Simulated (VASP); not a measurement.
Here is a VASP 6.6.1 calculation.

The input INCAR:

```
  PREC = Accurate
  ENCUT = 520
  EDIFF = 1E-6
  ISMEAR = 0
  SIGMA = 0.02
  LREAL = Auto
  LASPH = True
  NELM = 60
  ALGO = Normal
  ISIF = 2
  LWAVE = False
  LCHARG = False
  GGA = CA
  NBANDS = 84
```

KPOINTS

```
regular mesh
0
Gamma
  6 6 4
```

File POSCAR:

```
LiNbO3
1.0
    2.7773297990     -4.3096222702      0.0012653027
    2.7773297990      4.3096222702      0.0012653027
   -0.6177754143      0.0000000000      9.5756157100
Li Nb O
4 4 12
Direct
    0.6321231513      0.3678768487      0.7500000000
    0.7442446138      0.2557553862      0.2500000000
    0.2557553862      0.7442446138      0.7500000000
    0.3678768487      0.6321231513      0.2500000000
    0.8235859216      0.6787105245      0.4909218915
    0.3212894755      0.1764140784      0.0090781085
    0.1764140784      0.3212894755      0.5090781085
    0.6787105245      0.8235859216      0.9909218915
    0.1616111534     -0.0024001958      0.6008595710
    1.0024001958      0.8383888466      0.8991404290
    0.6088496902      0.5142187641      0.1187866972
    0.4857812359      0.3911503098      0.3812133028
    0.0552889058      0.5551976786      0.3732994446
    0.9447110942      0.4448023214      0.6267005554
    0.5551976786      0.0552889058      0.8732994446
    0.4448023214      0.9447110942      0.1267005554
   -0.0024001958      0.1616111534      0.1008595710
    0.8383888466      1.0024001958      0.3991404290
    0.5142187641      0.6088496902      0.6187866972
    0.3911503098      0.4857812359      0.8812133028
```

Potentials or basis: VASP PAW LDA potentials, release 64 (Li_sv, Nb_sv, O).

Launch:

```sh
$ cat potpaw_LDA.64/Li_sv/POTCAR potpaw_LDA.64/Nb_sv/POTCAR potpaw_LDA.64/O/POTCAR > POTCAR
$ mpirun -np 1 vasp_std > vasp.out
```

Q: Predict the band gap on the k mesh.

A: 3.62 eV (least direct gap 3.68 eV).

Q: Estimate the largest force.

A: 0.060 eV/Å.

Forces on the atoms (eV/Å):
```
Li   0.000  0.001  0.000
Li   0.000  0.000  0.000
Li   0.000  0.000  0.000
Li   0.000 -0.001  0.000
Nb  -0.008 -0.017  0.015
Nb   0.008 -0.017 -0.015
Nb   0.008  0.017 -0.015
Nb  -0.008  0.017  0.015
O   -0.009 -0.044  0.039
O    0.009 -0.044 -0.039
O    0.008 -0.023  0.028
O   -0.008 -0.023 -0.028
O    0.016 -0.010 -0.023
O   -0.016  0.010  0.023
O    0.016  0.010 -0.023
O   -0.016 -0.010  0.023
O   -0.009  0.044  0.039
O    0.009  0.044 -0.039
O    0.008  0.023  0.028
O   -0.008  0.023 -0.028
```

 A k mesh can miss the band edges.

Cost: the LDA single point behind this (20 atoms in its input) needed 36 min of wall time on one MPI rank of virtual AMD Turin. The host was shared with other jobs, which can slow a run.
